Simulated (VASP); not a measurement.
# Hf2Si2Sb2Te4Se (an interface model) in VASP: a series of runs, part 2 of 2

VASP 6.6.1. Earlier steps stand in the parts before.

### Step 3. Single point, PBE

INCAR

```
ALGO = Normal
EDIFF = 1E-6
ENCUT = 400
GGA = PE
GGA_COMPAT = False
ISIF = 2
ISMEAR = 1
LASPH = True
LCHARG = False
LREAL = False
LWAVE = False
NBANDS = 45
NELM = 120
PREC = Accurate
SIGMA = 0.15
```

KPOINTS

```
k-points
0
Gamma
  2 4 2
```

POSCAR

```
Hf2Si2Sb2Te4Se
1.0
   10.0811290000     -0.1862690000      0.0080010000
   -0.5029340000      3.9283740000      0.0083340000
    0.0062330000      0.0173960000      7.8332210000
Sb Te Se Hf Si
2 4 1 2 2
Direct
    0.9003055168      0.9207072965      0.2704876424
    0.5094152176      0.2510305522      0.3334311748
    0.0538796413      0.5725163588      0.4253695329
    0.3878725802      0.7250949340      0.1508709751
    0.6674726966      0.4876523157      0.6561159779
    0.3704574229      0.0739946622      0.8473227423
    0.7304357581      0.3590368754      0.0581979712
    0.2228553147      0.4300090919      0.6550644031
    0.8050586783      0.9354160175      0.9016735221
    0.0199112795      0.5280914277      0.9053356947
    0.0143159432      1.0193392627      0.6674959489
```

Potentials or basis: VASP PAW PBE potentials, release 64 (Sb, Te, Se, Hf_pv, Si).

Command:

```bash
$ cat potpaw_PBE.64/Sb/POTCAR potpaw_PBE.64/Te/POTCAR potpaw_PBE.64/Se/POTCAR potpaw_PBE.64/Hf_pv/POTCAR potpaw_PBE.64/Si/POTCAR > POTCAR
$ mpirun -np 1 vasp_std > vasp.out
```

OUTCAR:

```text
EDIFF = 1E-6
   ENCUT = 400
   GGA = PE
   ISIF = 2
   ISMEAR = 1
   LASPH = True
   LREAL = False
   NELM = 120
   PREC = Accurate

 ion  position               nearest neighbor table
   1  0.900  0.921  0.270-   3 2.53   9 3.05   3 3.07   7 3.09   7 3.10  11 3.32
   2  0.509  0.251  0.333-   4 2.68   4 2.78   5 3.07   7 3.08
   3  0.054  0.573  0.425-   1 2.53   8 2.60  11 2.67  11 2.87   1 3.07
   4  0.388  0.725  0.151-   2 2.68   6 2.76   2 2.78   6 3.50
   5  0.667  0.488  0.656-   9 2.84   2 3.07   9 3.36   6 3.53
[... 793 lines left out ...]
  external PRESSURE =      81.0519315 kB  Pullay stress =       0.0000000 kB

 VOLUME and BASIS-vectors are now :
 -----------------------------------------------------------------------------
  energy-cutoff  :      400.00
  volume of cell :      309.48
      direct lattice vectors                 reciprocal lattice vectors
    10.081129000 -0.186269000  0.008001000     0.099430535  0.012729921 -0.000107389
    -0.502934000  3.928374000  0.008334000     0.004715101  0.255163113 -0.000570418
     0.006233000  0.017396000  7.833221000    -0.000106577 -0.000284478  0.127662122

 POSITION                                       TOTAL-FORCE (eV/Angst)
 -----------------------------------------------------------------------------------
      8.61473      3.45389      2.13367        -2.233088      2.003169     -1.441609
      5.01131      0.89705      2.61801         0.914000      0.441977      1.460914
      0.25788      2.24642      3.33722         1.081570     -1.685014     -1.306511
      3.54646      2.77882      1.19095        -1.139708     -1.501618      0.393133
      6.48771      1.80276      5.14891         0.513586     -0.048763      0.397510
      3.70270      0.23641      6.64085         0.369586     -0.421940     -1.819112
      7.18341      1.27539      0.46471        -2.778709      2.650904      3.118712
      2.03445      1.65912      5.13663         1.703251      2.309797      1.790767
      7.65107      3.54039      7.07725         2.477565     -2.421245     -3.687466
     -0.05922      2.08658      7.09625         0.345252     -0.129488     -1.048681
      0.13875      0.08492      5.22892        -1.253306     -1.197779      2.142344
 -----------------------------------------------------------------------------------
    total drift:                                0.000065     -0.000120      0.000449

  FREE ENERGIE OF THE ION-ELECTRON SYSTEM (eV)
  ---------------------------------------------------
  free  energy   TOTEN  =       -51.3476283372 eV

  energy  without entropy=      -51.3341480142  energy(sigma->0) =      -51.34313490
```

Run time: 2.6 min. Hardware: 1 thread of Intel Xeon 8481C, shared host; peak memory 0.39 GiB.

Results:

```yaml
Free_energy: -51.3476 eV
Pressure: 8.1 GPa
Largest_force: 5.059 eV/Å
Band_gap_on_the_k_mesh: zero (bands 34 and 35 overlap by 0.65 eV)
```

Forces in eV/Å, atoms in the order of the input:
```
Sb  -2.233  2.003 -1.442
Sb   0.914  0.442  1.461
Te   1.082 -1.685 -1.307
Te  -1.140 -1.502  0.393
Te   0.514 -0.049  0.398
Te   0.370 -0.422 -1.819
Se  -2.779  2.651  3.119
Hf   1.703  2.310  1.791
Hf   2.478 -2.421 -3.687
Si   0.345 -0.129 -1.049
Si  -1.253 -1.198  2.142
```

Levels at points of the mesh, in eV from the Fermi level:
```csv
k point,band 32,band 33,band 34,band 35,band 36,band 37
"(0.00, 0.00, 0.00)",-0.37,-0.25,-0.04,0.12,0.36,0.72
"(0.50, 0.00, 0.00)",-0.38,-0.27,0.05,0.15,0.45,0.70
"(0.00, 0.50, 0.00)",-0.53,-0.41,-0.16,-0.09,0.27,0.85
"(0.50, 0.50, 0.00)",-0.63,-0.41,-0.03,0.10,0.37,0.69
"(0.00, 0.00, 0.50)",-0.32,-0.01,0.07,0.37,0.62,0.94
"(0.50, 0.00, 0.50)",-0.46,-0.17,0.30,0.66,0.71,0.77
"(0.00, 0.50, 0.50)",-1.04,-0.89,-0.74,-0.35,-0.02,0.63
"(0.50, 0.50, 0.50)",-0.97,-0.53,-0.50,-0.09,-0.01,0.59
```

Caveat: the k points lie up to 0.40 Å⁻¹ apart, too coarse for converged energies and pressures of a metal; spin-orbit coupling is left out, which moves the levels of the heavy elements.

### Step 4. Single point, PBE

INCAR

```
ALGO = Normal
EDIFF = 1E-6
ENCUT = 400
GGA = PE
GGA_COMPAT = F
ISIF = 2
ISMEAR = 1
LASPH = T
LCHARG = F
LREAL = F
LWAVE = F
NBANDS = 45
NELM = 120
PREC = Accurate
SIGMA = 0.15
```

KPOINTS is that of step 3.

POSCAR

```
Hf2Si2Sb2Te4Se
1.0
   10.0811290000     -0.1862690000      0.0080010000
   -0.5029340000      3.9283740000      0.0083340000
    0.0062330000      0.0173960000      7.8332210000
Sb Te Se Hf Si
2 4 1 2 2
Direct
    0.9001355276      0.9222992361      0.2723042761
    0.5109489976      0.2475297778      0.3344110914
    0.0546290617      0.5695873165      0.4235856453
    0.3854670246      0.7239391221      0.1507778945
    0.6686231306      0.4886460616      0.6567761806
    0.3718533568      0.0732362052      0.8429839335
    0.7285177195      0.3713227438      0.0633280391
    0.2230145984      0.4334355209      0.6559482247
    0.8052631639      0.9312106547      0.9011174815
    0.0192968746      0.5393823868      0.9046140014
    0.0092541364      1.0292462040      0.6811756262
```

Command:

```bash
$ cat potpaw_PBE.64/Sb/POTCAR potpaw_PBE.64/Te/POTCAR potpaw_PBE.64/Se/POTCAR potpaw_PBE.64/Hf_pv/POTCAR potpaw_PBE.64/Si/POTCAR > POTCAR
$ mpirun -np 1 vasp_std > vasp.out
```

Wall time 2.7 min (1 thread of Intel Xeon 8481C, shared host); peak memory 0.39 GiB.

The run converged. Its results:

| Item | Value |
| --- | --- |
| Free energy | -52.0695 eV |
| Pressure | 7.2 GPa |
| Largest force | 3.492 eV/Å |
| Band gap on the k mesh | zero (bands 34 and 35 overlap by 0.70 eV) |

Forces on the atoms (eV/Å):
```
Sb  -2.173  1.984 -1.355
Sb   0.768  0.480  1.185
Te   1.041 -1.570 -1.062
Te  -1.018 -1.451  0.441
Te   0.523 -0.109  0.396
Te   0.476 -0.504 -1.613
Se  -2.110  1.325  2.446
Hf   1.198  2.122  1.658
Hf   1.569 -0.994 -2.676
Si   0.341 -0.301 -0.904
Si  -0.615 -0.983  1.482
```

Stress tensor (GPa, compression positive):
```
 5.88 -1.80  4.13
-1.80  6.53 -1.69
 4.13 -1.69  9.32
```

Levels at points of the mesh, in eV from the Fermi level:
| k point | band 30 | band 31 | band 32 | band 33 | band 34 | band 35 | band 36 | band 37 | band 38 | band 39 |
| --- | --- | --- | --- | --- | --- | --- | --- | --- | --- | --- |
| (0.00, 0.00, 0.00) | -0.81 | -0.61 | -0.41 | -0.28 | -0.02 | 0.08 | 0.40 | 0.71 | 0.90 | 1.40 |
| (0.50, 0.00, 0.00) | -0.83 | -0.64 | -0.46 | -0.36 | 0.09 | 0.11 | 0.47 | 0.69 | 1.04 | 1.21 |
| (0.00, 0.50, 0.00) | -1.35 | -1.30 | -0.54 | -0.49 | -0.20 | -0.15 | 0.31 | 0.84 | 1.25 | 1.60 |
| (0.50, 0.50, 0.00) | -1.66 | -0.86 | -0.64 | -0.50 | -0.06 | 0.15 | 0.31 | 0.69 | 0.98 | 1.53 |
| (0.00, 0.00, 0.50) | -1.02 | -0.67 | -0.33 | -0.03 | 0.13 | 0.37 | 0.60 | 0.91 | 1.16 | 1.43 |
| (0.50, 0.00, 0.50) | -1.18 | -0.63 | -0.53 | -0.18 | 0.36 | 0.61 | 0.69 | 0.81 | 1.23 | 1.49 |
| (0.00, 0.50, 0.50) | -1.27 | -1.26 | -1.09 | -0.96 | -0.75 | -0.35 | 0.03 | 0.65 | 1.33 | 1.64 |
| (0.50, 0.50, 0.50) | -1.42 | -1.31 | -1.01 | -0.57 | -0.48 | -0.08 | -0.01 | 0.64 | 0.99 | 1.49 |

Caveat: the k points lie up to 0.40 Å⁻¹ apart, too coarse for converged energies and pressures of a metal; spin-orbit coupling is left out, which moves the levels of the heavy elements.

### Step 5. The runs side by side

```csv
cell,gap on the mesh (eV),pressure (GPa),largest force (eV/Å)
"as given, atomic positions A",none,8.8,6.50
"as given, atomic positions B",none,8.1,5.06
"as given, atomic positions C",none,7.2,3.49
```

Alike in all rows: task single point; level PBE; potentials or basis VASP PAW PBE potentials, release 64 (Sb, Te, Se, Hf_pv, Si); no spin polarisation; k mesh 2 × 4 × 2; cutoff (eV) 400; smearing methfessel-paxton 0.15 eV.

Caveats: all runs use coarse meshes; spin-orbit coupling is left out, which moves the levels of the heavy elements.

Absolute energies hang on the potentials; compare differences alone.
